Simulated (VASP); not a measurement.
# TiB in VASP: a series of runs, part 2 of 2

VASP 6.6.1. Earlier steps stand in the parts before.

## (3) Electric field gradients, LDA (equal xy, yz and zx shear strains of -2 %)

INCAR reads:

```
SYSTEM = TiB
PREC = Accurate
ENCUT = 420
EDIFF = 1E-8
ISMEAR = -1
SIGMA = 0.05
LREAL = .FALSE.
LASPH = .TRUE.
NELM = 120
ALGO = Normal
ISIF = 2
LWAVE = .FALSE.
LCHARG = .FALSE.
GGA = CA
LEFG = .TRUE.
NBANDS = 14
GGA_COMPAT = .FALSE.
```

KPOINTS reads:

```
regular mesh
0
G
  13 13 13
  0 0 0
```

POSCAR reads:

```
TiB
1.0
   -0.0420200000      2.0799900000      2.0799900000
    2.0799900000     -0.0420200000      2.0799900000
    2.0799900000      2.0799900000     -0.0420200000
Ti B
1 1
Direct
    0.7500000000      0.7500000000      0.7500000000
    0.0000000000      0.0000000000      0.0000000000
```

Potentials or basis: VASP PAW LDA potentials, release 64 (Ti_sv, B).

Launch:

```sh
cat potpaw_LDA.64/Ti_sv/POTCAR potpaw_LDA.64/B/POTCAR > POTCAR
mpirun -np 1 vasp_std > vasp.out
```

OUTCAR:

```text
SYSTEM = TiB
   PREC = Accurate
   ENCUT = 420
   EDIFF = 1E-8
   ISMEAR = -1
   LREAL = .FALSE.
   LASPH = .TRUE.
   NELM = 120
   ISIF = 2
   GGA = CA

 ion  position               nearest neighbor table
   1  0.750  0.750  0.750-   2 1.78   2 1.83   2 1.83   2 1.83
   2  0.000  0.000  0.000-   1 1.78   1 1.83   1 1.83   1 1.83

  LATTYP: Found a trigonal (rhomboedric) cell.
 ALAT       =     2.9418501798
 COS(alpha) =     0.4797000918

  Lattice vectors:

 A1 = (  -0.0420200000,   2.0799900000,   2.0799900000)
 A2 = (   2.0799900000,  -0.0420200000,   2.0799900000)
 A3 = (   2.0799900000,   2.0799900000,  -0.0420200000)

Analysis of symmetry for initial positions (statically):
=====================================================================
 Subroutine PRICEL returns:
 Original cell was already a primitive cell.

 Routine SETGRP: Setting up the symmetry group for a
 trigonal (rhombohedral) supercell.

 Subroutine GETGRP returns: Found  6 space group operations
 (whereof  6 operations were pure point group operations)
 out of a pool of 12 trial point group operations.

The static configuration has the point symmetry C_3v.

Analysis of symmetry for dynamics (positions and initial velocities):
=====================================================================
 Subroutine PRICEL returns:
 Original cell was already a primitive cell.

 Routine SETGRP: Setting up the symmetry group for a
 trigonal (rhombohedral) supercell.

 Subroutine GETGRP returns: Found  6 space group operations
 (whereof  6 operations were pure point group operations)
 out of a pool of 12 trial point group operations.

The dynamic configuration has the point symmetry C_3v.

 Subroutine INISYM returns: Found  6 space group operations
 (whereof  6 operations are pure point group operations),
 and found     1 'primitive' translations

----------------------------------------------------------------------------------------

                                     Primitive cell

  volume of cell :      18.5429

  direct lattice vectors                    reciprocal lattice vectors
    -0.042020000  2.079990000  2.079990000    -0.233221313  0.238030000  0.238030000
     2.079990000 -0.042020000  2.079990000     0.238030000 -0.233221313  0.238030000
     2.079990000  2.079990000 -0.042020000     0.238030000  0.238030000 -0.233221313

  length of vectors
     2.941850180  2.941850180  2.941850180     0.409522579  0.409522579  0.409522579

  position of ions in fractional coordinates (direct lattice)
     0.750000000  0.750000000  0.750000000
     0.000000000  0.000000000  0.000000000

  ion indices of the primitive-cell ions
   primitive index   ion index
                 1           1
                 2           2

----------------------------------------------------------------------------------------

 KPOINTS: regular mesh

Automatic generation of k-mesh.
 Grid dimensions read from file:
 generate k-points for:   13   13   13

 Generating k-lattice:

[... 74 lines left out ...]
   EMIN   =  10.00;   EMAX   =-10.00  energy-range for DOS
   EFERMI =   0.00;   METHOD = LEGACY
   ISMEAR =    -1;   SIGMA  =   0.05  broadening in eV -4-tet -1-fermi 0-gaus
   EFERMI_NEDOS =   21; number of points for ismear=-14 and -15
   IALGO  =     38    algorithm
   IMIX   =      4    mixing-type and parameters
     AMIX     =   0.40;   BMIX     =  1.00
     AMIX_MAG =   1.60;   BMIX_MAG =  1.00
  volume/ion in A,a.u.               =       9.27        62.57
  Fermi-wavevector in a.u.,A,eV,Ry     =   1.525385  2.882560 31.658045  2.326801
  Thomas-Fermi vector in A             =   2.633563
   LORBIT       =      0    0 simple, 1 ext, 2 COOP (PROOUT), +10 PAW based schemes
   GGA     = CA    functional components
   LHFCALC =     F    Hartree Fock is set to
   AEXX    =    0.0000 exact exchange contribution
   IVDW    =     0    specifies the selected vdW correction
   LEPSILON=     F    determine dielectric tensor
   LRPA    =     F    only Hartree local field effects (RPA)
 non-spin polarized calculation
  energy-cutoff  :      420.00
  volume of cell :       18.54
 maximum number of plane-waves:       372
   NGX =  9   NGY =  9   NGZ =  9

 number of electron      15.0000000 magnetization

 Free energy of the ion-electron system (eV)
  ---------------------------------------------------
  ext. energy  EPLUGINS =         0.00000000
  ---------------------------------------------------
  free energy    TOTEN  =       -11.97747542 eV

  energy without entropy =      -11.96996428  energy(sigma->0) =      -11.97371985

 E-fermi :   9.1667     XC(G=0): -13.0046

 val. band max:        9.1649686834   @ k =  -0.3077  -0.3846   0.0769
 cond. band min:       9.1725660055   @ k =  -0.3077  -0.4615   0.1538
 fundamental gap:      0.0075973221
 Fermi energy:         9.1666684416

 k-point     1 :       0.0000    0.0000    0.0000
  band No.  band energies     occupation
      1     -45.0077      2.00000
      2     -21.4810      2.00000
      3     -21.4810      2.00000
      4     -21.4795      2.00000
      5       0.3627      2.00000
      6       7.1592      2.00000
      7       7.1592      2.00000
      8       7.4335      2.00000
      9      12.4150      0.00000
     10      12.4150      0.00000
     11      21.5468      0.00000
     12      21.8579      0.00000
     13      21.8579      0.00000
     14      22.0924      0.00000
[... 377 lines left out ...]
      1     -44.8857      2.00000
      2     -22.1787      2.00000
      3     -21.6778      2.00000
      4     -21.6355      2.00000
      5       3.8680      2.00000
      6       6.3608      2.00000
      7       7.8785      2.00000
      8       8.5432      1.99999
      9      12.4338      0.00000
     10      13.4238      0.00000
     11      15.2587      0.00000
     12      18.8746      0.00000
     13      19.7000      0.00000
     14      22.8523      0.00000

 [... further k-points ...]
[... 5 lines left out ...]
  --------------------------------------------------------------------------------------
  -------------------------------------------------------------------------------------
  Total       12.1636972     12.1636972     12.1636972      0.6556229      0.6556229      0.6556229
  in kB     1050.9915048   1050.9915048   1050.9915048     56.6484128     56.6484128     56.6484128
  external PRESSURE =    1050.9915048 kB  Pullay stress =       0.0000000 kB

 VOLUME and BASIS-vectors are now :
 -----------------------------------------------------------------------------
  energy-cutoff  :      420.00
  volume of cell :       18.54
      direct lattice vectors                 reciprocal lattice vectors
    -0.042020000  2.079990000  2.079990000    -0.233221313  0.238030000  0.238030000
     2.079990000 -0.042020000  2.079990000     0.238030000 -0.233221313  0.238030000
     2.079990000  2.079990000 -0.042020000     0.238030000  0.238030000 -0.233221313

 POSITION                                       TOTAL-FORCE (eV/Angst)
 -----------------------------------------------------------------------------------
      3.08847      3.08847      3.08847        -0.658015     -0.658015     -0.658015
      0.00000      0.00000      0.00000         0.658015      0.658015      0.658015
 -----------------------------------------------------------------------------------
    total drift:                               -0.000071     -0.000071     -0.000071

  FREE ENERGIE OF THE ION-ELECTRON SYSTEM (eV)
  ---------------------------------------------------
  free  energy   TOTEN  =       -11.9774754204 eV

  energy  without entropy=      -11.9699642774  energy(sigma->0) =      -11.97371985

 Electric field gradients (V/A^2)
---------------------------------------------------------------------
 ion       V_xx      V_yy      V_zz      V_xy      V_xz      V_yz
---------------------------------------------------------------------
   1      -0.000    -0.000     0.000    -1.633    -1.633    -1.633
   2      -0.000    -0.000    -0.000     0.576     0.576     0.576
---------------------------------------------------------------------

 Electric field gradients after diagonalization (V/A^2)
 (convention: |V_zz| > |V_xx| > |V_yy|)
----------------------------------------------------------------------
 ion       V_xx      V_yy      V_zz     asymmetry (V_yy - V_xx)/ V_zz
----------------------------------------------------------------------
   1       1.633     1.633    -3.266       0.000
   2      -0.576    -0.576     1.153       0.000
----------------------------------------------------------------------

           NMR quadrupolar parameters

 Cq : quadrupolar parameter    Cq=e*Q*V_zz/h
 eta: asymmetry parameters     (V_yy - V_xx)/ V_zz
 Q  : nuclear electric quadrupole moment in mb (millibarn)
----------------------------------------------------------------------
 ion       Cq(MHz)       eta       Q (mb)
----------------------------------------------------------------------
   1      -0.008       0.000       1.000
   2       0.003       0.000       1.000
----------------------------------------------------------------------
```

OSZICAR:

```text
N       E                     dE             d eps       ncg     rms          rms(c)
DAV:   1     0.112377567899E+03    0.11238E+03   -0.69419E+03  6488   0.114E+03
DAV:   2    -0.595345137911E+01   -0.11833E+03   -0.11186E+03  6780   0.310E+02
DAV:   3    -0.142979319476E+02   -0.83445E+01   -0.80786E+01  9316   0.793E+01
DAV:   4    -0.148260353652E+02   -0.52810E+00   -0.52764E+00  7694   0.148E+01
DAV:   5    -0.148332187225E+02   -0.71834E-02   -0.71831E-02  8532   0.170E+00    0.241E+01
DAV:   6    -0.118805492753E+02    0.29527E+01   -0.63444E+00  9034   0.396E+01    0.567E+00
DAV:   7    -0.119226389783E+02   -0.42090E-01   -0.79173E-01  6534   0.987E+00    0.503E+00
DAV:   8    -0.119710389122E+02   -0.48400E-01   -0.11854E-01  9638   0.281E+00    0.116E+00
DAV:   9    -0.119776838168E+02   -0.66449E-02   -0.12325E-02  6486   0.103E+00    0.207E-01
DAV:  10    -0.119775314061E+02    0.15241E-03   -0.20173E-03  7900   0.457E-01    0.174E-01
DAV:  11    -0.119774767854E+02    0.54621E-04   -0.30282E-04  6600   0.180E-01    0.962E-02
DAV:  12    -0.119774751084E+02    0.16770E-05   -0.52008E-05  8420   0.791E-02    0.384E-03
DAV:  13    -0.119774753167E+02   -0.20831E-06   -0.51344E-06  6564   0.173E-02    0.357E-03
DAV:  14    -0.119774754243E+02   -0.10761E-06   -0.50390E-07  7146   0.522E-03    0.148E-03
DAV:  15    -0.119774754204E+02    0.38483E-08   -0.27478E-08  6936   0.180E-03
   1 F= -.11977475E+02 E0= -.11973720E+02  d E =-.751114E-02
```

stdout:

```text
POSCAR found type information on POSCAR TiB
 POSCAR found :  2 types and       2 ions
 scaLAPACK will be used
 LDA part: xc-table for (Slater(with rela. corr.)+CA(PZ))
 , standard interpolation
 POSCAR, INCAR and KPOINTS ok, starting setup
 FFT: planning ... GRIDC
 FFT: planning ... GRID_SOFT
 FFT: planning ... GRID
 WAVECAR not read
 entering main loop
ion   1

ion   2
```

It took 43 s on 1 thread of Intel Xeon 8481C, shared host; peak memory 0.15 GiB.

What came out:

* Free energy: -11.9775 eV
* Pressure: 105.1 GPa
* Largest force: 1.140 eV/Å
* Band gap on the k mesh: zero (an odd number of electrons rules out a gap without spin polarisation)
* Largest electric field gradient by atom: Ti -3.3; B +1.2 V/Å²

Forces in eV/Å, atoms in the order of the input:
```
Ti  -0.658 -0.658 -0.658
B    0.658  0.658  0.658
```

Electric field gradients, principal values (V/Å²):
| atom | least | middle | greatest (by size) |
| --- | --- | --- | --- |
| 1 Ti | 1.633 | 1.633 | -3.266 |
| 2 B | -0.576 | -0.576 | 1.153 |

Caveat: the cell differs from its parent crystal (equal xy, yz and zx shear strains of -2 %); the cell stands under pressure; without QUAD_EFG the Cq values of the log hold for a quadrupole moment of 1 mb, not for the nuclei; an odd number of electrons without spin polarisation forces a metal; a magnetic or distorted state may lie lower.
